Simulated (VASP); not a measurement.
Wanted: the native input for a VASP 6.6.1 run.

| Item | Value |
| --- | --- |
| Task | single point |
| Functional | PBE |
| Potentials or basis | VASP PAW PBE potentials, release 64 (Sb, O) |
| Cutoff | 600 eV |
| k mesh | 6 × 6 × 4 |
| Occupations | gaussian, width 0.1 eV |
| Spin | no spin polarisation |
| Dipole correction | no |
| Further INCAR settings | ALGO = Normal; EDIFF = 1e-06; NBANDS = 26 |

The structure of SbO5 lies in POSCAR:

```
SbO5
1.0
    4.7228110600      0.0000000000      0.0000000000
   -2.3614055300      4.0900743500      0.0000000000
    0.0000000000      0.0000000000      4.4444753700
Sb O
1 5
Direct
    0.0000000000      0.0000000000      0.0000000000
    0.3265569800      0.0000000000      0.5000000000
    0.6734430200      0.6734430200      0.5000000000
    0.0000000000      0.3265569800      0.5000000000
    0.3333333300      0.6666666700      0.0000000000
    0.6666666700      0.3333333300      0.0000000000
```

The cell was generated, and may not be a known phase.

One way to write it, as run:

INCAR

```
  PREC = Accurate
  ENCUT = 600
  EDIFF = 1E-6
  ISMEAR = 0
  SIGMA = 0.1
  LREAL = False
  LASPH = True
  NELM = 120
  ALGO = Normal
  ISIF = 2
  LWAVE = False
  LCHARG = False
  GGA = PE
  NBANDS = 26
  GGA_COMPAT = False
```

KPOINTS

```
regular mesh
0
Gamma
  6 6 4
```

Potentials or basis: VASP PAW PBE potentials, release 64 (Sb, O).

Launch:

```bash
$ cat potpaw_PBE.64/Sb/POTCAR potpaw_PBE.64/O/POTCAR > POTCAR
$ mpirun -np 1 vasp_std > vasp.out
```

Results of the run:

```json
{"Pressure": "-22.2 GPa", "Largest force": "0.767 eV/Å", "Band gap on the k mesh": "zero (an odd number of electrons rules out a gap without spin polarisation)"}
```

Caveat: the cell stands under tension; spin-orbit coupling is left out, which moves the levels of the heavy elements; an odd number of electrons without spin polarisation forces a metal; a magnetic or distorted state may lie lower.

It took 61 s on 1 thread of Intel Xeon 8481C (shared host), peak memory 0.25 GiB.
